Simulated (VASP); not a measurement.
# Pb (Fd-3m) in VASP: a series of runs, part 3 of 3

VASP 6.6.1. Earlier steps stand in the parts before.

## Step 5: Single point, PBEsol-based screened hybrid with 25 % exact exchange

This run uses another cell than the first one, of 41.17 Å³/atom.

POSCAR reads:

```
Pb
1.0
    0.0000000000      3.4530692824      3.4530692824
    3.4530692824      0.0000000000      3.4530692824
    3.4530692824      3.4530692824      0.0000000000
Pb
2
Direct
    0.2500000000      0.2500000000      0.2500000000
    0.0000000000      0.0000000000      0.0000000000
```

INCAR.step1 reads:

```
PREC = Accurate
ENCUT = 520
EDIFF = 1E-5
ISMEAR = -1
SIGMA = 0.05
LREAL = F
LASPH = T
NELM = 100
ALGO = Normal
ISIF = 2
LWAVE = T
LCHARG = F
NBANDS = 21
GGA = PE
```

INCAR.step2 reads:

```
PREC = Accurate
ENCUT = 520
EDIFF = 1E-6
ISMEAR = -1
SIGMA = 0.05
LREAL = F
LASPH = T
NELM = 100
ALGO = Normal
ISIF = 2
LWAVE = F
LCHARG = F
GGA = PS
LHFCALC = T
AEXX = 0.25
HFSCREEN = 0.207
PRECFOCK = Normal
NBANDS = 21
ISTART = 1
```

KPOINTS reads:

```
Automatic mesh
0
Gamma
  4 4 4
```

Potentials or basis: VASP PAW PBE potentials, release 64 (Pb_d).

Launch:

```
$ cat potpaw_PBE.64/Pb_d/POTCAR > POTCAR
$ cp INCAR.step1 INCAR
$ mpirun -np 1 vasp_std > vasp.out
$ cp INCAR.step2 INCAR
$ mpirun -np 1 vasp_std > vasp.out
```

OUTCAR:

```text
PREC = Accurate
   ENCUT = 520
   EDIFF = 1E-6
   ISMEAR = -1
   LREAL = F
   LASPH = T
   NELM = 100
   ISIF = 2
   GGA = PS
   LHFCALC = T
   AEXX = 0.25
   HFSCREEN = 0.207
   PRECFOCK = Normal
   ISTART = 1

 ion  position               nearest neighbor table
   1  0.250  0.250  0.250-   2 2.99   2 2.99   2 2.99   2 2.99
   2  0.000  0.000  0.000-   1 2.99   1 2.99   1 2.99   1 2.99

  LATTYP: Found a face centered cubic cell.
 ALAT       =     6.9061385648

  Lattice vectors:

 A1 = (   0.0000000000,   3.4530692824,   3.4530692824)
 A2 = (   3.4530692824,   0.0000000000,   3.4530692824)
 A3 = (   3.4530692824,   3.4530692824,   0.0000000000)

Analysis of symmetry for initial positions (statically):
=====================================================================
 Subroutine PRICEL returns:
 Original cell was already a primitive cell.

 Routine SETGRP: Setting up the symmetry group for a
[... 152 lines left out ...]
 Free energy of the ion-electron system (eV)
  ---------------------------------------------------
  ext. energy  EPLUGINS =         0.00000000
  ---------------------------------------------------
  free energy    TOTEN  =        -8.07478443 eV

  energy without entropy =       -8.04931921  energy(sigma->0) =       -8.06205182

 E-fermi :   3.6018     XC(G=0):  -7.1601

 val. band max:        3.5868745543   @ k =   0.2500   0.0000   0.0000
 cond. band min:       4.3622707911   @ k =   0.0000   0.0000   0.0000
 fundamental gap:      0.7753962368
 Fermi energy:         3.6017729646

 k-point     1 :       0.0000    0.0000    0.0000
  band No.  band energies     occupation
      1     -15.0200      2.00000
      2     -15.0200      2.00000
      3     -15.0200      2.00000
      4     -14.9413      2.00000
      5     -14.9413      2.00000
      6     -14.5046      2.00000
[... 181 lines left out ...]
     20      13.2284      0.00000
     21      14.3040      0.00000

------------------------ aborting loop because EDIFF is reached ----------------------------------------

  FORCE on cell =-STRESS in cart. coord.  units (eV):
  Direction    XX          YY          ZZ          XY          YZ          ZX
  --------------------------------------------------------------------------------------
  -------------------------------------------------------------------------------------
  Total       -0.0284362     -0.0284362     -0.0284362     -0.0000000      0.0000000     -0.0000000
  in kB       -0.5532688     -0.5532688     -0.5532688     -0.0000000      0.0000000     -0.0000000
  external PRESSURE =      -0.5532688 kB  Pullay stress =       0.0000000 kB

 VOLUME and BASIS-vectors are now :
 -----------------------------------------------------------------------------
  energy-cutoff  :      520.00
  volume of cell :       82.35
      direct lattice vectors                 reciprocal lattice vectors
     0.000000000  3.453069282  3.453069282    -0.144798716  0.144798716  0.144798716
     3.453069282  0.000000000  3.453069282     0.144798716 -0.144798716  0.144798716
     3.453069282  3.453069282  0.000000000     0.144798716  0.144798716 -0.144798716

 POSITION                                       TOTAL-FORCE (eV/Angst)
 -----------------------------------------------------------------------------------
      1.72653      1.72653      1.72653        -0.000000     -0.000000     -0.000000
      0.00000      0.00000      0.00000         0.000000      0.000000      0.000000
 -----------------------------------------------------------------------------------
    total drift:                                0.000001      0.000000      0.000001

  FREE ENERGIE OF THE ION-ELECTRON SYSTEM (eV)
  ---------------------------------------------------
  free  energy   TOTEN  =        -8.0747844292 eV

  energy  without entropy=       -8.0493192067  energy(sigma->0) =       -8.06205182
```

OSZICAR.step1:

```text
N       E                     dE             d eps       ncg     rms          rms(c)
DAV:   1     0.291189846599E+03    0.29119E+03   -0.13994E+04   336   0.146E+03
DAV:   2     0.157751548019E+02   -0.27541E+03   -0.26984E+03   341   0.402E+02
DAV:   3    -0.574688770634E+01   -0.21522E+02   -0.21400E+02   409   0.137E+02
DAV:   4    -0.642487442193E+01   -0.67799E+00   -0.67775E+00   406   0.291E+01
DAV:   5    -0.646396186209E+01   -0.39087E-01   -0.39086E-01   518   0.615E+00    0.143E+00
DAV:   6    -0.644473107052E+01    0.19231E-01   -0.25107E-02   475   0.222E+00    0.824E-01
DAV:   7    -0.643802573155E+01    0.67053E-02   -0.24352E-02   470   0.199E+00    0.155E-01
DAV:   8    -0.643919788298E+01   -0.11722E-02   -0.40233E-03   412   0.670E-01    0.399E-02
DAV:   9    -0.643949298295E+01   -0.29510E-03   -0.37787E-04   400   0.165E-01    0.105E-02
DAV:  10    -0.643950790237E+01   -0.14919E-04   -0.21909E-05   347   0.318E-02    0.552E-03
DAV:  11    -0.643951267153E+01   -0.47692E-05   -0.64120E-06   304   0.153E-02
   1 F= -.64395127E+01 E0= -.64294113E+01  d E =-.202027E-01
```

Run time: 20 min. Hardware: 1 thread of Oxide Virtual Turin-like, shared host; peak memory 0.29 GiB.

Results:

- Free energy: -8.0748 eV
- Pressure: -0.1 GPa
- Band gap on the k mesh: zero (bands 14 and 15 overlap by 1.27 eV)

Caveat: the k points lie up to 0.39 Å⁻¹ apart, too coarse for converged energies and pressures of a metal; the PAW data sets were made with another functional, which shifts forces and pressure a little; spin-orbit coupling is left out, which moves the levels of the heavy elements.

## Step 6: Overview

| task | level | spin | cell | k mesh | cutoff (eV) | grid for exact exchange (PRECFOCK) | share of exact exchange | screening parameter | gap on the mesh (eV) | pressure (GPa) |
| --- | --- | --- | --- | --- | --- | --- | --- | --- | --- | --- |
| single point | PBEsol | non-collinear, zero start, SOC | a = 4.863 Å, angles 60.0°, 2 atoms | 7 × 7 × 7 | 520 | - | - | - | - | 0.8 |
| relaxation of cell and atoms | HF | off | relaxed from a = 4.863 Å, angles 60.0°, 2 atoms | 4 × 4 × 4 | 600 | Normal | 1 | - | none | 0.0 |
| single point | HF | off | a = 4.863 Å, angles 60.0°, 2 atoms | 4 × 4 × 4 | 520 | Normal | 1 | - | none | 1.3 |
| single point | PBEsol-based screened hybrid with 25 % exact exchange | off | a = 4.883 Å, angles 60.0°, 2 atoms | 4 × 4 × 4 | 520 | Normal | 0.25 | 0.207 1/Å | none | -0.1 |

Alike in all rows: potentials or basis VASP PAW PBE potentials, release 64 (Pb_d); smearing fermi-dirac 0.05 eV.

Caveats: some runs use coarse meshes; the PAW data sets were made with another functional, which shifts forces and pressure a little; spin-orbit coupling is left out, which moves the levels of the heavy elements (at least some runs).

Absolute energies hang on the potentials; compare differences alone.

The gap in the log of VASP goes by the Fermi energy; the results here count the filled bands.